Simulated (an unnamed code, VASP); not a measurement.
Si8O15 in VASP and in the unnamed code

```xyz
23
Lattice="-0.2579 5.2563 5.8652 5.1449 -0.0755 5.8652 4.9011 5.3318 0.0000" Properties=species:S:1:pos:R:3 pbc="T T T"
Si    1.0299    1.2621    0.5844
Si    4.3003    2.5489    4.9656
Si    7.3976    3.8731    6.4185
Si    1.6560    2.5660    3.1482
Si    5.9361    6.4869    6.4636
Si    4.0235    7.8588    4.9408
Si    2.2958    3.8135    6.4773
Si    6.5699    7.8314    9.0062
O     6.6376    5.1685    5.8776
O     3.0223    2.1107    4.0270
O     6.6665    7.8292    5.8335
O     1.1735    1.3301    2.2319
O     2.1888    3.8672    2.1878
O     3.5595    9.1430    5.9261
O     4.4322    6.6803    5.9249
O     5.3291    8.3272    4.0496
O     1.5676    5.1672    5.8556
O     7.8816    7.4163    9.8976
O     6.0790    6.5788    8.1076
O     7.0775    9.0353    8.0267
O     3.8171    3.7772    5.9385
O     4.6435    1.3586    5.9102
O     5.5509    3.0053    4.0722
```

Alike in both runs: task relaxation of the atoms; functional LDA; k mesh 2 × 2 × 2; occupations gaussian, width 0.02 eV; no spin polarisation.

|  | VASP | unnamed code |
| --- | --- | --- |
| version | VASP 6.6.1 | unnamed code |
| potentials or method | VASP PAW LDA potentials, release 64 (Si, O) | scalar-relativistic, plane waves, PAW |
| plane-wave cutoff (eV) | 520 | 420 |
| valence electrons in the cell | 122 | 122 |

```csv
,VASP,unnamed code,unnamed code less VASP
"gap on the k mesh at the Fermi level, each at its own relaxed structure (eV)",4.63,4.63,-0.007
```

The unnamed code warns that its potentials were made for another functional, while VASP's fit it. LDA's correlation is that of Perdew and Zunger in VASP and of Perdew and Wang (1992) in the unnamed code.

The k mesh is coarse, so the values compare programs but aren't converged.

Run times:

|  | VASP | unnamed code |
| --- | --- | --- |
| wall time | not given | 74 s |
| run on | 4 cores (one MPI rank each) | 2 threads |
| processor | AMD EPYC 7571 | Intel Xeon Platinum 8175M (Skylake/Cascade Lake) |
| launch command | `mpirun -np 4 vasp_std > vasp.out` | `dft run input.yaml --threads 2 --pin off --max-ram 5120MiB --backend cpu --events-out ev --progress --plain --runs-dir out` |

Each run was timed once on a host shared with other jobs, which can slow it. The unnamed code's time covers its whole relaxation, of 8 steps. The unnamed code was a development build.
